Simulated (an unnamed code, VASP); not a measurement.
HgTe: VASP beside the unnamed code

```xyz
6
Lattice="4.6759 0.0000 0.0000 -2.3380 4.0495 0.0000 0.0000 0.0000 10.3837" Properties=species:S:1:pos:R:3 pbc="T T T"
Hg    0.7223    1.2510    0.0000
Hg   -1.6157    2.7984    6.9224
Hg    3.2313    0.0000    3.4612
Te    1.1429    1.9795    5.1918
Te   -1.1951    2.0699    1.7306
Te    2.3902    0.0000    8.6530
```

Alike in both runs: functional r2SCAN; k mesh 6 × 6 × 4; no spin polarisation.

The unnamed code relaxed the structure, and its values are those at the end. VASP's run is a single point on that final structure, the one shown.

|  | VASP | unnamed code |
| --- | --- | --- |
| version | VASP 6.6.1 | unnamed code |
| potentials or method | VASP PAW PBE potentials, release 64 (Hg, Te), cutoff 550 eV | plane waves, PAW |
| occupations | gaussian, width 0.01 eV | fixed |
| valence electrons in the cell | 54 | 108 |

The unnamed code gave:

| Property | Result |
| --- | --- |
| pressure (GPa) | 0.0 |
| rms of the force components (eV/Å) | 0.001 |

Problem. Estimate VASP's values.

Solution. Pressure (GPa): 0.1; rms of the force components (eV/Å): 0.014.

VASP's potentials were made for PBE, not for r2SCAN. VASP's potentials hold 54 valence electrons a cell and the unnamed code's 108, so a difference there can come from the potentials and not from the codes.

Neither program's run includes spin-orbit coupling.
